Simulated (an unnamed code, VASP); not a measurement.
## ScRhC4N4: VASP beside the unnamed code

```
CELL_PARAMETERS angstrom
6.04536 0.00000 0.00000
0.00000 6.04536 0.00000
0.00000 0.00000 6.04536
ATOMIC_POSITIONS crystal
Sc 0.50000 0.50000 0.50000
Rh 0.00000 0.00000 0.00000
C 0.18845 0.18845 0.18845
C 0.18845 0.81155 0.81155
C 0.81155 0.18845 0.81155
C 0.81155 0.81155 0.18845
N 0.30168 0.30168 0.30168
N 0.30168 0.69832 0.69832
N 0.69832 0.30168 0.69832
N 0.69832 0.69832 0.30168
```

Alike in both runs: functional PBE; k mesh 4 × 4 × 4; occupations gaussian, width 0.1 eV; collinear spin.

The unnamed code relaxed the structure, and its values are those at the end. VASP's run is a single point on that final structure, the one shown.

|  | VASP | unnamed code |
| --- | --- | --- |
| version | VASP 6.6.1 | unnamed code |
| potentials or method | VASP PAW PBE potentials, release 64 (Sc_sv, Rh_pv, C, N) | scalar-relativistic, plane waves, PAW |
| plane-wave cutoff (eV) | 520 | 420 |
| valence electrons in the cell | 62 | 64 |

```csv
,VASP,unnamed code,unnamed code less VASP
gap on the k mesh at the Fermi level (eV),none,none,-
pressure (GPa),0.4,0.0,-0.32
rms of the force components (eV/Å),0.148,0.004,-0.1444
net moment per atom (μB),0.20,0.20,0.000
size of the moment on the site where the two differ most (μB),1.00,0.73,-0.267
```

Site moments also hang on the region over which each program counts them. A gap of «none» marks a metal or a gap that the smearing closes. One of these differences is far larger than is usual between the two programs; its cause wasn't traced. The functional is the same, so the differences come from potentials, cutoffs and numerics. VASP's potentials hold 62 valence electrons a cell and the unnamed code's 64, so a difference there can come from the potentials and not from the codes.

Noted on VASP's run: the standard files for N, O and F lose accuracy on very short bonds.

Time and hardware:

|  | VASP | unnamed code |
| --- | --- | --- |
| wall time | not given | 95 s |
| run on | 1 core | 1 thread |
| processor | Intel Xeon 6975P-C (Granite Rapids) | AMD EPYC 7B13 (Zen 3) |
| launch command | `mpirun -np 1 vasp_std > vasp.out` | `dft run input.yaml --threads 1 --pin off --max-ram 2560MiB --backend cpu --events-out ev --progress --plain --runs-dir out` |

Each time is that of a single run on a shared host, so it is rough. The unnamed code's time covers its whole relaxation, of 5 steps. The unnamed code was a development build.
